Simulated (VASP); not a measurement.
The system is CdSe.

```
CELL_PARAMETERS angstrom
4.34609 0.00000 0.00000
-2.17304 3.76382 0.00000
0.00000 0.00000 7.08984
ATOMIC_POSITIONS crystal
Cd 0.66667 0.33333 0.49995
Cd 0.33333 0.66667 0.99995
Se 0.66667 0.33333 0.87591
Se 0.33333 0.66667 0.37591
```

- Program: VASP 6.6.1
- Task: relaxation of cell and atoms
- Functional: LDA
- Potentials or basis: VASP PAW LDA potentials, release 64 (Cd, Se)
- Cutoff: 600 eV
- k mesh: 9 × 9 × 6
- Occupations: gaussian, width 0.02 eV
- Spin: no spin polarisation

At the start: pressure -3.0 GPa; volume 28.99 Å³/atom.

Task: Where does the relaxation end?

Result: Over 28 steps the energy falls by 16.4 meV/atom and the volume is 27.32 Å³/atom (-5.8 %); space group P6_3mc (No. 186, to 0.1 Å) before and after.

Step by step:
| step | energy change (eV) | largest force (eV/Å) | pressure (GPa) | volume (Å³) |
| --- | --- | --- | --- | --- |
| 1 | 0.0000 | 0.0013 | -2.98 | 115.97 |
| 2 | -0.0579 | 0.0123 | 1.20 | 107.15 |
| 3 | -0.0657 | 0.0089 | 0.01 | 109.29 |
| 4 | -0.0657 | 0.0088 | -0.06 | 109.42 |
| 5 | -0.0657 | 0.0060 | -0.07 | 109.41 |
| 6 | -0.0657 | 0.0031 | -0.06 | 109.40 |
| 7 | -0.0658 | 0.0016 | -0.03 | 109.36 |
| 8 | -0.0658 | 0.0005 | 0.00 | 109.29 |
| 9 | -0.0658 | 0.0008 | 0.00 | 109.28 |
| 10 | -0.0658 | 0.0014 | 0.01 | 109.27 |
| 11 | -0.0658 | 0.0026 | 0.01 | 109.23 |
| 12 | -0.0658 | 0.0018 | 0.03 | 109.25 |
| 13 | -0.0658 | 0.0014 | 0.01 | 109.26 |
| 14 | -0.0658 | 0.0011 | 0.01 | 109.28 |
| 15 | -0.0658 | 0.0014 | 0.00 | 109.32 |
| 16 | -0.0658 | 0.0012 | -0.07 | 109.41 |
| 17 | -0.0658 | 0.0014 | -0.02 | 109.33 |
| 18 | -0.0658 | 0.0017 | -0.04 | 109.32 |
| 19 | -0.0658 | 0.0019 | -0.02 | 109.32 |
| 20 | -0.0658 | 0.0011 | -0.02 | 109.31 |
| 21 | -0.0658 | 0.0012 | -0.01 | 109.27 |
| 22 | -0.0658 | 0.0011 | 0.05 | 109.19 |
| 23 | -0.0658 | 0.0013 | 0.02 | 109.25 |
| 24 | -0.0658 | 0.0014 | 0.02 | 109.26 |
| 25 | -0.0658 | 0.0016 | 0.02 | 109.26 |
| 26 | -0.0658 | 0.0015 | 0.02 | 109.27 |
| 27 | -0.0658 | 0.0009 | 0.01 | 109.28 |
| 28 | -0.0658 | 0.0008 | 0.00 | 109.30 |

Final structure:
```
Cd Se
1.0
     4.25891    0.00000    0.00000
    -2.12946    3.68832    0.00000
     0.00000    0.00000    6.95802
Cd Se
2 2
Direct
  0.66667 0.33333 0.50022
  0.33333 0.66667 0.00022
  0.66667 0.33333 0.87564
  0.33333 0.66667 0.37564
```

The LDA cell relaxation behind this (4 atoms in its input) took 22 min of wall time on one MPI rank of Intel Xeon Platinum 8259CL (Skylake/Cascade Lake). The command was `mpirun -np 1 vasp_std > vasp.out`. The host was shared with other jobs.
